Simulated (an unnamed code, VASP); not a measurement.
## Two plane-wave programs on SnSe

File POSCAR:

```
SnSe
1.0
    0.0000000000      2.6973156312      2.6973156312
    2.6973156312      0.0000000000      2.6973156312
    2.6973156312      2.6973156312      0.0000000000
Sn Se
1 1
Direct
    0.0000000000      0.0000000000      0.0000000000
    0.5000000000      0.5000000000      0.5000000000
```

The input INCAR.step1:

```
SYSTEM = SnSe
ALGO     = Normal         ! electronic algorithm
EDIFF    = 1E-4           ! SCF threshold, eV
ENCUT    = 520            ! plane-wave cutoff, eV
GGA      = PE             ! functional
ISMEAR   = -1             ! smearing method
LASPH    = .True.         ! aspherical terms in the spheres
LCHARG   = .False.        ! write CHGCAR
LREAL    = .False.        ! projectors in reciprocal space
LWAVE    = .True.         ! write WAVECAR
NBANDS   = 17             ! bands
NELM     = 80             ! most SCF steps
PREC     = Accurate       ! precision mode
SIGMA    = 0.1            ! smearing width, eV
```

INCAR.step2

```
SYSTEM = SnSe
ALGO     = Normal         ! electronic algorithm
EDIFF    = 1E-6           ! SCF threshold, eV
ENCUT    = 520            ! plane-wave cutoff, eV
ISIF     = 2              ! what is computed and relaxed
ISMEAR   = -1             ! smearing method
ISTART   = 1            
LASPH    = .True.         ! aspherical terms in the spheres
LCHARG   = .False.        ! write CHGCAR
LMIXTAU  = .True.       
LREAL    = .False.        ! projectors in reciprocal space
LWAVE    = .False.        ! write WAVECAR
METAGGA  = R2SCAN         ! meta-GGA
NBANDS   = 17             ! bands
NELM     = 80             ! most SCF steps
PREC     = Accurate       ! precision mode
SIGMA    = 0.1            ! smearing width, eV
```

The input KPOINTS:

```
k-points
0
Gamma
  12 12 12
  0 0 0
```

Input for the unnamed code:

```yaml
crystal:
  lattice:
    - [0.0, 2.6973156312, 2.6973156312]
    - [2.6973156312, 0.0, 2.6973156312]
    - [2.6973156312, 2.6973156312, 0.0]
  atoms:
    - { symbol: Sn, position: [0.0, 0.0, 0.0] }
    - { symbol: Se, position: [0.5, 0.5, 0.5] }
kpoints:
  mp_grid: { grid: [12, 12, 12] }
scf:
  occupations: { method: fermi_dirac, width: 0.1 }
hamiltonian:
  xc: r2scan
  pseudopotentials: { kind: paw }
output:
  forces: true
  stress: true
  eigenvalues: true
  populations: true
  write_density: true
  write_potential: true
  elf: true
  volumetric_format: npy
```

Change from the starting cell: volume scaled by 0.72, PAW files.

Alike in both runs: task single point; functional r2SCAN; k mesh 12 × 12 × 12; occupations fermi-dirac, width 0.1 eV; no spin polarisation.

|  | VASP | unnamed code |
| --- | --- | --- |
| version | VASP 6.6.1 | unnamed code |
| potentials or method | VASP PAW PBE potentials, release 64 (Sn_d, Se) | PAW with the unnamed code's default frozen-core files, scalar-relativistic |
| plane-wave cutoff (eV) | 520 | 500 |
| valence electrons in the cell | 20 | 30 |

The unnamed code gave:

| Property | Result |
| --- | --- |
| pressure (GPa) | 34.7 |

Problem. Estimate VASP's values.

Solution. Pressure (GPa): 34.9.

VASP's potentials were made for PBE, not for r2SCAN. Both programs put the cell under a high pressure, so it lies far from rest at this level. VASP's potentials hold 20 valence electrons a cell and the unnamed code's 30, so a difference there can come from the potentials and not from the codes.

Run times:

|  | unnamed code | VASP |
| --- | --- | --- |
| wall time | 5 s | not given |
| run on | 1 thread | 1 core |
| processor | Intel Xeon 6975P-C (Granite Rapids) | Intel Xeon 6975P-C (Granite Rapids) |
| launch command | `dft run input.yaml --threads 1 --pin off --max-ram 2048MiB --backend cpu --events-out ev --progress --plain --runs-dir out` | `mpirun -np 1 vasp_std > vasp.out` |

Each run was timed once on a host shared with other jobs, which can slow it. A time includes anything else that the run computed. The unnamed code was a development build.
